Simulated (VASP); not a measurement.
# BP (Fm-3m) in VASP: further runs

The runs below take BP through single point, with HSE06+D3(BJ), PBE-based screened hybrid with 15 % exact exchange.

Program: VASP 6.6.1. These are calculated values, not measurements. Logs are shortened: lines on timing, memory, paths and dates and some standing lists are left out, and cuts for length are marked.

## Step 1: The cell of the first run

The structure is cubic, space group Fm-3m (No. 225). The conventional cell has a = 4.311 Å, b = 4.311 Å, c = 4.311 Å, α = 90.00°, β = 90.00°, γ = 90.00°. Within 2.9 Å of B (site symmetry m-3m) lie 6 P at 2.16 Å. Within 2.9 Å of P (site symmetry m-3m) lie 6 B at 2.16 Å.

## Step 2: Single point, HSE06+D3(BJ)

The input, POSCAR:

```
BP
1.0
    0.0000000000      2.1554244706      2.1554244706
    2.1554244706      0.0000000000      2.1554244706
    2.1554244706      2.1554244706      0.0000000000
B P
1 1
Direct
    0.0000000000      0.0000000000      0.0000000000
    0.5000000000      0.5000000000      0.5000000000
```

The input, INCAR.step1:

```
PREC     = Accurate       # precision mode
ENCUT    = 520            # plane-wave cutoff, eV
EDIFF    = 1E-5           # SCF threshold, eV
ISMEAR   = -1             # smearing method
SIGMA    = 0.02           # smearing width, eV
LREAL    = F              # projectors in reciprocal space
LASPH    = T              # aspherical terms in the spheres
NELM     = 300            # most SCF steps
ALGO     = All            # electronic algorithm
ISIF     = 2              # what is computed and relaxed
LWAVE    = T              # write WAVECAR
LCHARG   = F              # write CHGCAR
GGA      = PE             # functional
NBANDS   = 11             # bands
GGA_COMPAT= F            
ISEARCH  = 1            
KPAR     = 4
```

The input, INCAR.step2:

```
PREC     = Accurate       # precision mode
ENCUT    = 520            # plane-wave cutoff, eV
EDIFF    = 1E-6           # SCF threshold, eV
ISMEAR   = -1             # smearing method
SIGMA    = 0.02           # smearing width, eV
LREAL    = F              # projectors in reciprocal space
LASPH    = T              # aspherical terms in the spheres
NELM     = 300            # most SCF steps
ALGO     = All            # electronic algorithm
ISIF     = 2              # what is computed and relaxed
LWAVE    = F              # write WAVECAR
LCHARG   = F              # write CHGCAR
GGA      = PE             # functional
LHFCALC  = T              # exact exchange
HFSCREEN = 0.2079         # screening, 1/A
PRECFOCK = Normal       
IVDW     = 12             # dispersion correction
VDW_S6   = 1.0          
VDW_S8   = 2.31         
VDW_A1   = 0.383        
VDW_A2   = 5.685        
ISTART   = 1            
NBANDS   = 11             # bands
GGA_COMPAT= F            
ISEARCH  = 1            
KPAR     = 4
```

The input, KPOINTS:

```
Automatic mesh
0
Gamma
  4 4 4
```

Potentials or basis: VASP PAW PBE potentials, release 64 (B, P).

Launch:

```
$ cat potpaw_PBE.64/B/POTCAR potpaw_PBE.64/P/POTCAR > POTCAR
$ cp INCAR.step1 INCAR
$ mpirun -np 4 vasp_std > vasp.out
$ cp INCAR.step2 INCAR
$ mpirun -np 4 vasp_std > vasp.out
```

OUTCAR:

```text
PREC = Accurate
   ENCUT = 520
   EDIFF = 1E-6
   ISMEAR = -1
   LREAL = F
   LASPH = T
   NELM = 300
   ISIF = 2
   GGA = PE
   LHFCALC = T
   HFSCREEN = 0.2079
   PRECFOCK = Normal
   IVDW = 12
   ISTART = 1
 IVDW          = 12

 ion  position               nearest neighbor table
   1  0.000  0.000  0.000-   2 2.16   2 2.16   2 2.16   2 2.16   2 2.16   2 2.16
   2  0.500  0.500  0.500-   1 2.16   1 2.16   1 2.16   1 2.16   1 2.16   1 2.16

  LATTYP: Found a face centered cubic cell.
 ALAT       =     4.3108489412

  Lattice vectors:

 A1 = (   0.0000000000,   2.1554244706,   2.1554244706)
 A2 = (   2.1554244706,   0.0000000000,   2.1554244706)
 A3 = (   2.1554244706,   2.1554244706,   0.0000000000)

Analysis of symmetry for initial positions (statically):
=====================================================================
 Subroutine PRICEL returns:
 Original cell was already a primitive cell.

 Routine SETGRP: Setting up the symmetry group for a
 face centered cubic supercell.

 Subroutine GETGRP returns: Found 48 space group operations
 (whereof 48 operations were pure point group operations)
 out of a pool of 48 trial point group operations.

The static configuration has the point symmetry O_h .

Analysis of symmetry for dynamics (positions and initial velocities):
=====================================================================
 Subroutine PRICEL returns:
 Original cell was already a primitive cell.

 Routine SETGRP: Setting up the symmetry group for a
 face centered cubic supercell.

 Subroutine GETGRP returns: Found 48 space group operations
 (whereof 48 operations were pure point group operations)
 out of a pool of 48 trial point group operations.

The dynamic configuration has the point symmetry O_h .

 Subroutine INISYM returns: Found 48 space group operations
 (whereof 48 operations are pure point group operations),
 and found     1 'primitive' translations

----------------------------------------------------------------------------------------

                                     Primitive cell

  volume of cell :      20.0276

  direct lattice vectors                    reciprocal lattice vectors
     0.000000000  2.155424471  2.155424471    -0.231972870  0.231972870  0.231972870
     2.155424471  0.000000000  2.155424471     0.231972870 -0.231972870  0.231972870
     2.155424471  2.155424471  0.000000000     0.231972870  0.231972870 -0.231972870

  length of vectors
     3.048230519  3.048230519  3.048230519     0.401788796  0.401788796  0.401788796

  position of ions in fractional coordinates (direct lattice)
     0.000000000  0.000000000  0.000000000
     0.500000000  0.500000000  0.500000000

  ion indices of the primitive-cell ions
   primitive index   ion index
                 1           1
                 2           2

----------------------------------------------------------------------------------------

 KPOINTS: Automatic mesh

Automatic generation of k-mesh.
 Grid dimensions read from file:
 generate k-points for:    4    4    4

 Generating k-lattice:

  Cartesian coordinates                     Fractional coordinates (reciprocal lattice)
    -0.057993217  0.057993217  0.057993217     0.250000000  0.000000000  0.000000000
     0.057993217 -0.057993217  0.057993217     0.000000000  0.250000000  0.000000000
     0.057993217  0.057993217 -0.057993217     0.000000000  0.000000000  0.250000000

  Length of vectors
     0.100447199  0.100447199  0.100447199

  Shift w.r.t. Gamma in fractional coordinates (k-lattice)
     0.000000000  0.000000000  0.000000000

 Subroutine IBZKPT returns following result:
 ===========================================

 Found      8 irreducible k-points:

 Following reciprocal coordinates:
            Coordinates               Weight
  0.000000  0.000000  0.000000      1.000000
  0.250000  0.000000  0.000000      8.000000
  0.500000  0.000000  0.000000      4.000000
  0.250000  0.250000  0.000000      6.000000
  0.500000  0.250000  0.000000     24.000000
 -0.250000  0.250000  0.000000     12.000000
  0.500000  0.500000  0.000000      3.000000
 -0.250000  0.500000  0.250000      6.000000
   k-points           NKPTS =      8   k-points in BZ     NKDIM =     64   number of bands    NBANDS=     11
   number of dos      NEDOS =    301   number of ions     NIONS =      2
   total plane-waves  NPLWV =  13824
   dimension x,y,z NGX =    24 NGY =   24 NGZ =   24
   dimension x,y,z NGXF=    48 NGYF=   48 NGZF=   48
   ions per type =               1   1
   NGX,Y,Z   is equivalent  to a cutoff of  13.09, 13.09, 13.09 a.u.
   NGXF,Y,Z  is equivalent  to a cutoff of  26.18, 26.18, 26.18 a.u.
 SYSTEM =  unknown system
   PREC   = accura    normal or accurate (medium, high low for compatibility)
   ISTART =      1    job   : 0-new  1-cont  2-samecut
   ICHARG =      0    charge: 1-file 2-atom 10-const
   ISPIN  =      1    spin polarized calculation?
   LNONCOLLINEAR =      F non collinear calculations
   LSORBIT =      F    spin-orbit coupling
   LASPH  =      T    aspherical Exc in radial PAW
   ENCUT  =  520.0 eV  38.22 Ry    6.18 a.u.   5.67  5.67  5.67*2*pi/ulx,y,z
   NELM   =    300;   NELMIN=  2; NELMDL=  0     # of ELM steps
   EDIFF  = 0.1E-05   stopping-criterion for ELM
   LREAL  =      F    real-space projection
   EDIFFG = 0.1E-04   stopping-criterion for IOM
   NSW    =      0    number of steps for IOM
   IBRION =     -1    ionic relax: 0-MD 1-quasi-New 2-CG
   NFREE  =      0    steps in history (QN), initial steepest desc. (CG)
   ISIF   =      2    stress and relaxation
   ISYM   =      3    0-nonsym 1-usesym 2-fastsym
   POTIM  = 0.5000    time-step for ionic-motion
   TEBEG  =    0.0;   TEEND  =   0.0 temperature during run
   PSTRESS=    0.0 pullay stress
   NELECT =       8.0000    total number of electrons
   NUPDOWN=      -1.0000    fix difference up-down
   EMIN   =  10.00;   EMAX   =-10.00  energy-range for DOS
   EFERMI =   0.00;   METHOD = LEGACY
   ISMEAR =    -1;   SIGMA  =   0.02  broadening in eV -4-tet -1-fermi 0-gaus
   EFERMI_NEDOS =   21; number of points for ismear=-14 and -15
   IALGO  =     58    algorithm
   IMIX   =      4    mixing-type and parameters
     AMIX     =   0.40;   BMIX     =  1.00
     AMIX_MAG =   1.60;   BMIX_MAG =  1.00
  volume/ion in A,a.u.               =      10.01        67.58
  Fermi-wavevector in a.u.,A,eV,Ry     =   1.205671  2.278387 19.777996  1.453642
  Thomas-Fermi vector in A             =   2.341360
   LORBIT       =      0    0 simple, 1 ext, 2 COOP (PROOUT), +10 PAW based schemes
   GGA     = PE    functional components
   LHFCALC =     T    Hartree Fock is set to
   PRECFOCK=normal    Normal, Fast or Accurate (Low or Medium for compatibility)
   ENCUT4O =  -1.0   cutoff for four orbital integrals eV
   NKREDX  =     1    reduce k-point grid by
   NKREDY  =     1    reduce k-point grid by
   NKREDZ  =     1    reduce k-point grid by
   AEXX    =    0.2500 exact exchange contribution
   HFSCREEN=    0.2079 screening length (either q_TF or 0.3 A-1)
   HFSCREENC=   0.2079 screening length for correlation (either q_TF or 0.3 A-1)
   ENCUTFOCK=  -1.0 apply spherical cutoff to Coloumb kernel
   IVDW    =    12    specifies the selected vdW correction
   LEPSILON=     F    determine dielectric tensor
   LRPA    =     F    only Hartree local field effects (RPA)
 non-spin polarized calculation
  energy-cutoff  :      520.00
  volume of cell :       20.03
 maximum number of plane-waves:       544
 NGX is ok and might be reduce to    24
   NGX = 11   NGY = 11   NGZ = 11

 number of electron       8.0000000 magnetization

 Free energy of the ion-electron system (eV)
  ---------------------------------------------------
  ext. energy  EPLUGINS =         0.00000000
  ---------------------------------------------------
  free energy    TOTEN  =       -11.84871927 eV

  energy without entropy =      -11.84727453  energy(sigma->0) =      -11.84799690

 E-fermi :   9.5600     XC(G=0):  -9.8020

 val. band max:        9.5455884940   @ k =   0.0000   0.0000   0.0000
 cond. band min:       9.8157075278   @ k =   0.5000   0.2500   0.0000
 fundamental gap:      0.2701190338
 Fermi energy:         9.5599708925

 k-point     1 :       0.0000    0.0000    0.0000
  band No.  band energies     occupation
      1      -9.3090      2.00000
      2       9.5440      1.38625
      3       9.5442      1.38434
      4       9.5456      1.37072
      5      17.2984      0.00000
      6      18.3527      0.00000
      7      18.3527      0.00000
      8      18.3527      0.00000
      9      19.5257      0.00000
     10      19.5258      0.00000
     11      19.5258      0.00000

 k-point     2 :       0.2500    0.0000    0.0000
  band No.  band energies     occupation
      1      -7.8489      2.00000
      2       3.6739      2.00000
      3       9.4523      1.99119
      4       9.4526      1.99113
      5      14.5358      0.00000
      6      14.5358      0.00000
      7      16.4208      0.00000
      8      18.5070      0.00000
      9      21.3896      0.00000
     10      21.3897      0.00000
     11      21.9920      0.00000

 k-point     3 :       0.5000    0.0000    0.0000
  band No.  band energies     occupation
      1      -4.3307      2.00000
      2      -2.3829      2.00000
      3      10.5733      0.00000
      4      10.5733      0.00000
      5      11.0785      0.00000
      6      11.0786      0.00000
      7      15.6745      0.00000
      8      17.7348      0.00000
      9      26.2951      0.00000
     10      26.7962      0.00000
     11      26.7962      0.00000
[... 43 lines left out ...]
 k-point     7 :       0.5000    0.5000    0.0000
  band No.  band energies     occupation
      1      -2.2827      2.00000
      2      -0.5051      2.00000
      3       4.7873      2.00000
      4       4.7874      2.00000
      5       6.6989      2.00000
      6      12.8010      0.00000
      7      23.2777      0.00000
      8      23.2778      0.00000
      9      26.1193      0.00000
     10      26.9047      0.00000
     11      30.6427      0.00000

 k-point     8 :      -0.2500    0.5000    0.2500
  band No.  band energies     occupation
      1      -1.4140      2.00000
      2       1.1803      2.00000
      3       1.4010      2.00000
      4       1.4010      2.00000
      5      13.9836      0.00000
      6      15.1008      0.00000
      7      19.9459      0.00000
      8      19.9459      0.00000
      9      24.4956      0.00000
     10      24.4956      0.00000
     11      30.8385      0.00000

------------------------ aborting loop because EDIFF is reached ----------------------------------------

 Edisp (eV)   -0.78476

 E8    (eV) :    -0.4461

  FORCE on cell =-STRESS in cart. coord.  units (eV):
  Direction    XX          YY          ZZ          XY          YZ          ZX
  --------------------------------------------------------------------------------------
  -------------------------------------------------------------------------------------
  Total      -1.26248    -1.26248    -1.26248    -0.00000     0.00000    -0.00000
  in kB    -100.99670  -100.99670  -100.99670    -0.00000     0.00000    -0.00000
  external pressure =     -101.00 kB  Pullay stress =        0.00 kB

 VOLUME and BASIS-vectors are now :
 -----------------------------------------------------------------------------
  energy-cutoff  :      520.00
  volume of cell :       20.03
      direct lattice vectors                 reciprocal lattice vectors
     0.000000000  2.155424471  2.155424471    -0.231972870  0.231972870  0.231972870
     2.155424471  0.000000000  2.155424471     0.231972870 -0.231972870  0.231972870
     2.155424471  2.155424471  0.000000000     0.231972870  0.231972870 -0.231972870

 POSITION                                       TOTAL-FORCE (eV/Angst)
 -----------------------------------------------------------------------------------
      0.00000      0.00000      0.00000        -0.000000     -0.000000      0.000000
      2.15542      2.15542      2.15542         0.000000      0.000000      0.000000
 -----------------------------------------------------------------------------------
    total drift:                               -0.000000     -0.000000     -0.000000

  FREE ENERGIE OF THE ION-ELECTRON SYSTEM (eV)
  ---------------------------------------------------
  free  energy   TOTEN  =       -12.6334793985 eV

  energy  without entropy=      -12.6320346639  energy(sigma->0) =      -12.63275703
```

Run time: 2.1 min. Hardware: 4 MPI ranks of Intel Xeon Platinum 8259CL at 2.50GHz (Skylake/Cascade Lake), shared host; peak memory 0.22 GiB.

What came out:

| Item | Value |
| --- | --- |
| Free energy | -12.6335 eV |
| Pressure | -10.1 GPa |
| Band gap on the k mesh | zero (bands 4 and 5 overlap by 3.87 eV) |
| Dispersion energy per atom | -0.392 eV |

Caveat: the k points lie up to 0.63 Å⁻¹ apart, too coarse for converged energies and pressures of a metal; the structure was generated, so it needn't be the stable form of BP; the PAW data sets were made with another functional, which shifts forces and pressure a little.

(Continued in part 2 of 2.)

The gap in the log of VASP goes by the Fermi energy; the results here count the filled bands.